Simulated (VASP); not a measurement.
# ZnNi (Pm-3m) in VASP: notebook

The runs below take ZnNi through single point, relaxation of cell and atoms, with LDA.

Program: VASP 6.6.1. These are calculated values, not measurements. Logs are shortened: lines on timing, memory, paths and dates and some standing lists are left out, and cuts for length are marked.

## 1. The cell of the first run

It takes space group Pm-3m (No. 221, cubic). Conventional cell: a = 2.807 Å, b = 2.807 Å, c = 2.807 Å, α = 90.00°, β = 90.00°, γ = 90.00°. Within 3.2 Å of Zn (site symmetry m-3m) lie 8 Ni at 2.43 Å and 6 Zn at 2.81 Å. Ni (site symmetry m-3m) has 8 Zn at 2.43 Å and 6 Ni at 2.81 Å within 3.2 Å.

## 2. Single point, LDA

INCAR reads:

```
PREC = Accurate
ENCUT = 600
EDIFF = 1E-6
ISMEAR = 0
SIGMA = 0.1
LREAL = False
LASPH = True
NELM = 120
ALGO = Normal
ISIF = 2
LWAVE = False
LCHARG = False
NBANDS = 18
GGA_COMPAT = False
```

KPOINTS reads:

```
Automatic mesh
0
Gamma
  8 8 8
```

POSCAR reads:

```
ZnNi
1.0
    2.8072750895      0.0000000000      0.0000000000
    0.0000000000      2.8072750895      0.0000000000
    0.0000000000      0.0000000000      2.8072750895
Zn Ni
1 1
Direct
    0.5000000000      0.5000000000      0.5000000000
    0.0000000000      0.0000000000      0.0000000000
```

Potentials or basis: VASP PAW LDA potentials, release 64 (Zn, Ni).

Started as:

```bash
cat potpaw_LDA.64/Zn/POTCAR potpaw_LDA.64/Ni/POTCAR > POTCAR
mpirun -np 1 vasp_std > vasp.out
```

OUTCAR:

```text
PREC = Accurate
   ENCUT = 600
   EDIFF = 1E-6
   ISMEAR = 0
   LREAL = False
   LASPH = True
   NELM = 120
   ISIF = 2

 ion  position               nearest neighbor table
   1  0.500  0.500  0.500-   2 2.43   2 2.43   2 2.43   2 2.43   2 2.43   2 2.43   2 2.43   2 2.43

   2  0.000  0.000  0.000-   1 2.43   1 2.43   1 2.43   1 2.43   1 2.43   1 2.43   1 2.43   1 2.43

  LATTYP: Found a simple cubic cell.
 ALAT       =     2.8072750895

  Lattice vectors:

 A1 = (   2.8072750895,   0.0000000000,   0.0000000000)
 A2 = (   0.0000000000,   2.8072750895,   0.0000000000)
 A3 = (   0.0000000000,   0.0000000000,   2.8072750895)

Analysis of symmetry for initial positions (statically):
=====================================================================
 Subroutine PRICEL returns:
 Original cell was already a primitive cell.

 Routine SETGRP: Setting up the symmetry group for a
 simple cubic supercell.

 Subroutine GETGRP returns: Found 48 space group operations
 (whereof 48 operations were pure point group operations)
 out of a pool of 48 trial point group operations.

The static configuration has the point symmetry O_h .

Analysis of symmetry for dynamics (positions and initial velocities):
=====================================================================
 Subroutine PRICEL returns:
 Original cell was already a primitive cell.

 Routine SETGRP: Setting up the symmetry group for a
 simple cubic supercell.

 Subroutine GETGRP returns: Found 48 space group operations
 (whereof 48 operations were pure point group operations)
 out of a pool of 48 trial point group operations.

The dynamic configuration has the point symmetry O_h .

 Subroutine INISYM returns: Found 48 space group operations
 (whereof 48 operations are pure point group operations),
 and found     1 'primitive' translations

----------------------------------------------------------------------------------------

                                     Primitive cell

  volume of cell :      22.1236

  direct lattice vectors                    reciprocal lattice vectors
     2.807275090  0.000000000  0.000000000     0.356217317  0.000000000  0.000000000
     0.000000000  2.807275090  0.000000000     0.000000000  0.356217317  0.000000000
     0.000000000  0.000000000  2.807275090     0.000000000  0.000000000  0.356217317

  length of vectors
     2.807275090  2.807275090  2.807275090     0.356217317  0.356217317  0.356217317

  position of ions in fractional coordinates (direct lattice)
     0.500000000  0.500000000  0.500000000
     0.000000000  0.000000000  0.000000000

  ion indices of the primitive-cell ions
   primitive index   ion index
                 1           1
                 2           2

----------------------------------------------------------------------------------------

 KPOINTS: Automatic mesh

Automatic generation of k-mesh.
 Grid dimensions read from file:
 generate k-points for:    8    8    8

 Generating k-lattice:

  Cartesian coordinates                     Fractional coordinates (reciprocal lattice)
     0.044527165  0.000000000  0.000000000     0.125000000  0.000000000  0.000000000
     0.000000000  0.044527165  0.000000000     0.000000000  0.125000000  0.000000000
     0.000000000  0.000000000  0.044527165     0.000000000  0.000000000  0.125000000

  Length of vectors
     0.044527165  0.044527165  0.044527165

  Shift w.r.t. Gamma in fractional coordinates (k-lattice)
     0.000000000  0.000000000  0.000000000

 Subroutine IBZKPT returns following result:
 ===========================================

 Found     35 irreducible k-points:

 Following reciprocal coordinates:
            Coordinates               Weight
  0.000000  0.000000  0.000000      1.000000
  0.125000  0.000000  0.000000      6.000000
  0.250000  0.000000  0.000000      6.000000
  0.375000  0.000000  0.000000      6.000000
  0.500000  0.000000  0.000000      3.000000
  0.125000  0.125000  0.000000     12.000000
[... 16 lines left out ...]
  0.375000  0.375000  0.125000     24.000000
  0.500000  0.375000  0.125000     24.000000
 [... further k-points ...]
   k-points           NKPTS =     35   k-points in BZ     NKDIM =     35   number of bands    NBANDS=     18
   number of dos      NEDOS =    301   number of ions     NIONS =      2
   total plane-waves  NPLWV =  13824
   dimension x,y,z NGX =    24 NGY =   24 NGZ =   24
   dimension x,y,z NGXF=    48 NGYF=   48 NGZF=   48
   ions per type =               1   1
   NGX,Y,Z   is equivalent  to a cutoff of  14.21, 14.21, 14.21 a.u.
   NGXF,Y,Z  is equivalent  to a cutoff of  28.43, 28.43, 28.43 a.u.
 SYSTEM =  unknown system
   PREC   = accura    normal or accurate (medium, high low for compatibility)
   ISTART =      0    job   : 0-new  1-cont  2-samecut
   ICHARG =      2    charge: 1-file 2-atom 10-const
   ISPIN  =      1    spin polarized calculation?
   LNONCOLLINEAR =      F non collinear calculations
   LSORBIT =      F    spin-orbit coupling
   LASPH  =      T    aspherical Exc in radial PAW
   ENCUT  =  600.0 eV  44.10 Ry    6.64 a.u.   5.61  5.61  5.61*2*pi/ulx,y,z
   NELM   =    120;   NELMIN=  2; NELMDL= -5     # of ELM steps
   EDIFF  = 0.1E-05   stopping-criterion for ELM
   LREAL  =      F    real-space projection
   EDIFFG = 0.1E-04   stopping-criterion for IOM
   NSW    =      0    number of steps for IOM
   IBRION =     -1    ionic relax: 0-MD 1-quasi-New 2-CG
   NFREE  =      0    steps in history (QN), initial steepest desc. (CG)
   ISIF   =      2    stress and relaxation
   ISYM   =      2    0-nonsym 1-usesym 2-fastsym
   POTIM  = 0.5000    time-step for ionic-motion
   TEBEG  =    0.0;   TEEND  =   0.0 temperature during run
   PSTRESS=    0.0 pullay stress
   NELECT =      22.0000    total number of electrons
   NUPDOWN=      -1.0000    fix difference up-down
   EMIN   =  10.00;   EMAX   =-10.00  energy-range for DOS
   EFERMI =   0.00;   METHOD = LEGACY
   ISMEAR =     0;   SIGMA  =   0.10  broadening in eV -4-tet -1-fermi 0-gaus
   EFERMI_NEDOS =   21; number of points for ismear=-14 and -15
   IALGO  =     38    algorithm
   IMIX   =      4    mixing-type and parameters
     AMIX     =   0.40;   BMIX     =  1.00
     AMIX_MAG =   1.60;   BMIX_MAG =  1.00
  volume/ion in A,a.u.               =      11.06        74.65
  Fermi-wavevector in a.u.,A,eV,Ry     =   1.634045  3.087898 36.328970  2.670104
  Thomas-Fermi vector in A             =   2.725749
   LORBIT       =      0    0 simple, 1 ext, 2 COOP (PROOUT), +10 PAW based schemes
   GGA     = CA    functional components
   LHFCALC =     F    Hartree Fock is set to
   AEXX    =    0.0000 exact exchange contribution
   IVDW    =     0    specifies the selected vdW correction
   LEPSILON=     F    determine dielectric tensor
   LRPA    =     F    only Hartree local field effects (RPA)
 non-spin polarized calculation
 Gauss-broadening in eV      SIGMA  =   0.10
  energy-cutoff  :      600.00
  volume of cell :       22.12
 maximum number of plane-waves:       756
 NGX is ok and might be reduce to    24

 number of electron      22.0000005 magnetization

 Free energy of the ion-electron system (eV)
  ---------------------------------------------------
  ext. energy  EPLUGINS =         0.00000000
  ---------------------------------------------------
  free energy    TOTEN  =        -9.03109922 eV

  energy without entropy =       -9.02234084  energy(sigma->0) =       -9.02672003

 E-fermi :   6.7363     XC(G=0): -13.5859

 val. band max:        6.7160340996   @ k =   0.5000   0.5000   0.1250
 cond. band min:       6.7519531361   @ k =   0.5000   0.2500   0.1250
 fundamental gap:      0.0359190365
 Fermi energy:         6.7363207590

 k-point     1 :       0.0000    0.0000    0.0000
  band No.  band energies     occupation
      1      -3.9401      2.00000
      2      -1.1725      2.00000
      3      -1.1725      2.00000
      4      -0.2314      2.00000
      5      -0.2314      2.00000
      6      -0.2314      2.00000
[... 10 lines left out ...]
     17      22.7543      0.00000
     18      32.2899      0.00000

 k-point     2 :       0.1250    0.0000    0.0000
  band No.  band energies     occupation
      1      -3.6271      2.00000
      2      -1.1281      2.00000
      3      -1.0932      2.00000
      4      -0.2625      2.00000
      5      -0.2625      2.00000
      6      -0.2154      2.00000
[... 10 lines left out ...]
     17      24.3914      0.00000
     18      30.0514      0.00000

 k-point     3 :       0.2500    0.0000    0.0000
  band No.  band energies     occupation
      1      -2.7365      2.00000
      2      -1.0182      2.00000
      3      -0.8650      2.00000
      4      -0.3369      2.00000
      5      -0.3369      2.00000
      6      -0.1765      2.00000
[... 10 lines left out ...]
     17      27.2181      0.00000
     18      27.5425      0.00000

 k-point     4 :       0.3750    0.0000    0.0000
  band No.  band energies     occupation
      1      -1.6100      2.00000
      2      -0.9039      2.00000
      3      -0.4104      2.00000
      4      -0.4104      2.00000
      5      -0.3221      2.00000
      6      -0.1371      2.00000
[... 375 lines left out ...]
      4      -0.4483      2.00000
      5      -0.4009      2.00000
      6       2.1422      2.00000
[... 10 lines left out ...]
     17      25.5551      0.00000
     18      27.0776      0.00000

 k-point    23 :       0.3750    0.3750    0.1250
  band No.  band energies     occupation
      1      -1.1908      2.00000
      2      -0.8662      2.00000
      3      -0.5933      2.00000
      4      -0.5591      2.00000
      5      -0.1040      2.00000
      6       1.7106      2.00000
[... 10 lines left out ...]
     17      22.8112      0.00000
     18      25.7646      0.00000

 k-point    24 :       0.5000    0.3750    0.1250
  band No.  band energies     occupation
      1      -1.2431      2.00000
      2      -0.8650      2.00000
      3      -0.6335      2.00000
      4      -0.5857      2.00000
      5       0.0056      2.00000
      6       2.5069      2.00000
[... 10 lines left out ...]
     17      23.4966      0.00000
     18      25.1436      0.00000

 [... further k-points ...]

------------------------ aborting loop because EDIFF is reached ----------------------------------------

  FORCE on cell =-STRESS in cart. coord.  units (eV):
  Direction    XX          YY          ZZ          XY          YZ          ZX
  --------------------------------------------------------------------------------------
  -------------------------------------------------------------------------------------
  Total        0.0951644      0.0951644      0.0951644      0.0000000     -0.0000000      0.0000000
  in kB        6.8917639      6.8917639      6.8917639      0.0000000     -0.0000000      0.0000000
  external PRESSURE =       6.8917639 kB  Pullay stress =       0.0000000 kB

 VOLUME and BASIS-vectors are now :
 -----------------------------------------------------------------------------
  energy-cutoff  :      600.00
  volume of cell :       22.12
      direct lattice vectors                 reciprocal lattice vectors
     2.807275090  0.000000000  0.000000000     0.356217317  0.000000000  0.000000000
     0.000000000  2.807275090  0.000000000     0.000000000  0.356217317  0.000000000
     0.000000000  0.000000000  2.807275090     0.000000000  0.000000000  0.356217317

 POSITION                                       TOTAL-FORCE (eV/Angst)
 -----------------------------------------------------------------------------------
      1.40364      1.40364      1.40364         0.000000      0.000000      0.000000
      0.00000      0.00000      0.00000         0.000000      0.000000      0.000000
 -----------------------------------------------------------------------------------
    total drift:                                0.000000      0.000000     -0.000000

  FREE ENERGIE OF THE ION-ELECTRON SYSTEM (eV)
  ---------------------------------------------------
  free  energy   TOTEN  =        -9.0310992188 eV

  energy  without entropy=       -9.0223408433  energy(sigma->0) =       -9.02672003
```

Run time: 8.6 s. Hardware: 1 thread of Intel Xeon (Emerald Rapids), shared host; peak memory 0.14 GiB.

Results:

- Free energy: -9.0311 eV
- Pressure: 0.7 GPa
- Band gap on the k mesh: zero (bands 11 and 12 overlap by 5.97 eV)

Levels at points of the mesh, in eV from the Fermi level:
| k point | band 7 | band 8 | band 9 | band 10 | band 11 | band 12 | band 13 | band 14 | band 15 | band 16 |
| --- | --- | --- | --- | --- | --- | --- | --- | --- | --- | --- |
| (0.00, 0.00, 0.00) | -2.35 | -2.35 | -0.96 | -0.96 | -0.96 | 7.61 | 7.61 | 7.61 | 13.49 | 13.49 |
| (0.50, 0.00, 0.00) | -4.77 | -2.53 | -1.85 | -1.85 | -1.06 | -0.10 | 13.94 | 13.94 | 14.79 | 14.79 |
| (0.50, 0.50, 0.00) | -2.06 | -1.51 | -1.51 | -1.21 | -1.21 | -0.63 | 3.94 | 4.29 | 15.93 | 17.53 |
| (0.50, 0.50, 0.50) | -3.54 | -3.54 | -0.60 | -0.60 | 5.33 | 5.78 | 5.78 | 5.78 | 6.39 | 6.39 |

Spin polarisation is off, so any magnetic state and its effect on volume and gap are missing.

## 3. Single point, LDA

INCAR reads:

```
SYSTEM = ZnNi
ALGO     = Normal         ! electronic algorithm
EDIFF    = 1E-6           ! SCF threshold, eV
ENCUT    = 600            ! plane-wave cutoff, eV
GGA_COMPAT= .FALSE.      
ISIF     = 2              ! what is computed and relaxed
ISMEAR   = -1             ! smearing method
LASPH    = .TRUE.         ! aspherical terms in the spheres
LCHARG   = .FALSE.        ! write CHGCAR
LREAL    = .FALSE.        ! projectors in reciprocal space
LWAVE    = .FALSE.        ! write WAVECAR
NBANDS   = 18             ! bands
NELM     = 120            ! most SCF steps
PREC     = Accurate       ! precision mode
SIGMA    = 0.15           ! smearing width, eV
```

KPOINTS reads:

```
k-points
0
G
  14 14 14
  0 0 0
```

POSCAR reads:

```
ZnNi
1.0
    2.8076521721      0.0000000000      0.0000000000
    0.0000000000      2.8076521721      0.0000000000
    0.0000000000      0.0000000000      2.8076521721
Zn Ni
1 1
Direct
    0.5000000000      0.5000000000      0.5000000000
    0.0000000000      0.0000000000      0.0000000000
```

Potentials or basis: VASP PAW LDA potentials, release 64 (Zn, Ni).

Started as:

```bash
cat potpaw_LDA.64/Zn/POTCAR potpaw_LDA.64/Ni/POTCAR > POTCAR
mpirun -np 1 vasp_std > vasp.out
```

Run time: 34 s. Hardware: 1 thread of Intel Xeon (Emerald Rapids), shared host; peak memory 0.17 GiB.

Results (log left out):

```
Free energy            : -9.0646 eV
Pressure               : 0.9 GPa
Band gap on the k mesh : zero (bands 11 and 12 overlap by 5.97 eV)
```

Levels at points of the mesh, in eV from the Fermi level:
```csv
k point,band 9,band 10,band 11,band 12,band 13,band 14
"(0.00, 0.00, 0.00)",-1.03,-1.03,-1.03,7.54,7.54,7.54
"(0.50, 0.00, 0.00)",-1.92,-1.92,-1.14,-0.17,13.87,13.87
"(0.50, 0.50, 0.00)",-1.57,-1.28,-1.28,-0.70,3.87,4.22
"(0.50, 0.50, 0.50)",-0.67,-0.67,5.26,5.71,5.71,5.71
```

Spin polarisation is off, so any magnetic state and its effect on volume and gap are missing.

## 4. Relaxation of cell and atoms, LDA, target pressure 2 GPa, at which the enthalpy is minimised

INCAR reads:

```
SYSTEM = ZnNi
PREC = Accurate
ENCUT = 600
EDIFF = 1E-7
ISMEAR = -1
SIGMA = 0.15
LREAL = .FALSE.
LASPH = .TRUE.
NELM = 120
ALGO = Normal
ISIF = 3
LWAVE = .FALSE.
LCHARG = .FALSE.
IBRION = 2
NSW = 80
EDIFFG = -0.001
PSTRESS = 20.0
GGA_COMPAT = .FALSE.
NELMIN = 4
```

KPOINTS reads:

```
regular mesh
0
G
  14 14 14
  0 0 0
```

POSCAR is that of step 3.

Started as:

```bash
cat potpaw_LDA.64/Zn/POTCAR potpaw_LDA.64/Ni/POTCAR > POTCAR
mpirun -np 1 vasp_std > vasp.out
```

Wall time 60 s (1 thread of Intel Xeon 8481C, shared host); peak memory 0.18 GiB.

It converged, with:

```
Free energy                                                : -9.0635 eV
Relaxed volume                                             : 11.01 Å³/atom
Relaxed cell                                               : a = 2.803 Å, b = 2.803 Å, c = 2.803 Å, α = 90.00°, β = 90.00°, γ = 90.00°
Space group after relaxing (to 0.1 Å)                      : Pm-3m (No. 221)
Energy change on relaxing (the run minimises the enthalpy) : +0.5 meV/atom
Ionic steps                                                : 3
Pressure after relaxing                                    : 2.0 GPa
Band gap on the k mesh                                     : zero (bands 11 and 12 overlap by 6.02 eV)
```

The path:
```tsv
step	energy change (eV)	largest force (eV/Å)	pressure (GPa)	volume (Å³)
1	0.0000	0.0000	0.84	22.13
2	0.0033	0.0000	3.21	21.88
3	0.0011	0.0000	2.00	22.01
```

Final structure:
```
CELL_PARAMETERS angstrom
2.80260 0.00000 0.00000
0.00000 2.80260 0.00000
0.00000 0.00000 2.80260
ATOMIC_POSITIONS crystal
Zn 0.50000 0.50000 0.50000
Ni 0.00000 0.00000 0.00000
```

Levels at points of the mesh, in eV from the Fermi level:
| k point | band 8 | band 9 | band 10 | band 11 | band 12 | band 13 | band 14 | band 15 |
| --- | --- | --- | --- | --- | --- | --- | --- | --- |
| (0.00, 0.00, 0.00) | -2.43 | -1.04 | -1.04 | -1.04 | 7.56 | 7.56 | 7.56 | 13.46 |
| (0.50, 0.00, 0.00) | -2.62 | -1.93 | -1.93 | -1.14 | -0.17 | 13.92 | 13.92 | 14.77 |
| (0.50, 0.50, 0.00) | -1.59 | -1.59 | -1.29 | -1.29 | -0.71 | 3.90 | 4.25 | 15.93 |
| (0.50, 0.50, 0.50) | -3.64 | -0.68 | -0.68 | 5.31 | 5.73 | 5.73 | 5.73 | 6.35 |

Caveat: the cell is relaxed towards a set pressure, so the run minimises the enthalpy, not the energy.

## 5. Overview

```csv
task,cell,k mesh,smearing,gap on the mesh (eV),pressure (GPa)
single point,"a = 2.807 Å, 2 atoms",8 × 8 × 8,gaussian 0.1 eV,none,0.7
single point,"a = 2.808 Å, 2 atoms",14 × 14 × 14,fermi-dirac 0.15 eV,none,0.9
relaxation of cell and atoms,"relaxed to 2 GPa from a = 2.808 Å, 2 atoms",14 × 14 × 14,fermi-dirac 0.15 eV,none,2.0
```

Alike in all rows: level LDA; potentials or basis VASP PAW LDA potentials, release 64 (Zn, Ni); no spin polarisation; cutoff (eV) 600.

Caveats: the cell is relaxed towards a set pressure, so the run minimises the enthalpy, not the energy (at least some runs).

Absolute energies hang on the potentials; compare differences alone.

The gap in the log of VASP goes by the Fermi energy; the results here count the filled bands.